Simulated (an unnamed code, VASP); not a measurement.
**Two plane-wave programs on WSeS**

The input INCAR:

```
PREC = Accurate ; ENCUT = 400
EDIFF = 1E-6 ; ISMEAR = 0
SIGMA = 0.04 ; LREAL = False
LASPH = True ; NELM = 120
ALGO = Normal ; ISIF = 2
LWAVE = False ; LCHARG = True
LDIPOL = True ; IDIPOL = 3
DIPOL = 0.5 0.5 0.626 ; GGA = CA
LELF = True ; LVHAR = True
LVACPOTAV = True ; NBANDS = 20
GGA_COMPAT = False ; NELMDL = -8
```

The input KPOINTS:

```
regular mesh
0
Gamma
  12 12 1
```

File POSCAR:

```
WSeS
1.0
    3.1555169384      0.0000000000      0.0000000000
   -1.5777584692      2.7327578307      0.0000000000
    0.0000000000      0.0000000000     24.3400000000
S W Se
1 1 1
Direct
    0.0000000000      0.0000000000      0.5599823085
    0.3333333333      0.6666666667      0.6231958965
    0.0000000000      0.0000000000      0.6934788403
```

Input for the unnamed code:

```yaml
crystal:
  lattice:
    - [3.1555169384, 0.0, 0.0]
    - [-1.5777584692, 2.7327578307, 0.0]
    - [0.0, 0.0, 24.34]
  atoms:
    - { symbol: S, position: [0.0, 0.0, 0.5599823085] }
    - { symbol: W, position: [0.3333333333, 0.6666666667, 0.6231958965] }
    - { symbol: Se, position: [0.0, 0.0, 0.6934788403] }
basis:
  ecutwfc: 420
kpoints:
  mp_grid: { grid: [12, 12, 1] }
hamiltonian:
  xc: lda
scf:
  occupations: { method: gaussian, width: 0.04 }
  n_extra_bands: 7
  max_iter: 160
output:
  forces: true
  eigenvalues: true
  write_density: true
  write_potential: true
  elf: true
  volumetric_format: npy
efield:
  axis: 3
  dipole_correction: true
```

Alike in both runs: task single point; functional LDA; k mesh 12 × 12 × 1; occupations gaussian, width 0.04 eV; no spin polarisation.

|  | VASP | unnamed code |
| --- | --- | --- |
| version | VASP 6.6.1 | unnamed code |
| potentials or method | VASP PAW LDA potentials, release 64 (S, W_sv, Se), cutoff 400 eV | scalar-relativistic, plane waves, PAW |
| valence electrons in the cell | 26 | 36 |

The unnamed code gave:

* gap on the k mesh at the Fermi level (eV): 1.78
* least direct gap on the mesh (eV): 2.02
* rms of the force components (eV/Å): 0.004

**Question.** Which values does VASP return?

**Answer.** gap on the k mesh at the Fermi level (eV): 1.78; least direct gap on the mesh (eV): 2.03; rms of the force components (eV/Å): 0.040.

LDA's correlation is that of Perdew and Zunger in VASP and of Perdew and Wang (1992) in the unnamed code. Atom by atom the forces differ by 0.044 eV/Å (rms over components). VASP's potentials hold 26 valence electrons a cell and the unnamed code's 36, so a difference there can come from the potentials and not from the codes. The unnamed code's warnings: xc potential rough in thin density.

Spin-orbit coupling is off throughout.

Cost of the runs:

- unnamed code: 5 s of wall time on 2 threads of an Intel Xeon Platinum 8488C (Sapphire Rapids), started by `dft run input.yaml --threads 2 --pin off --max-ram 5120MiB --backend cpu --events-out ev --progress --plain --runs-dir out`.

Each time is that of a single run on a shared host, so it is rough. A run may also have computed things that aren't shown. The unnamed code was a development build.
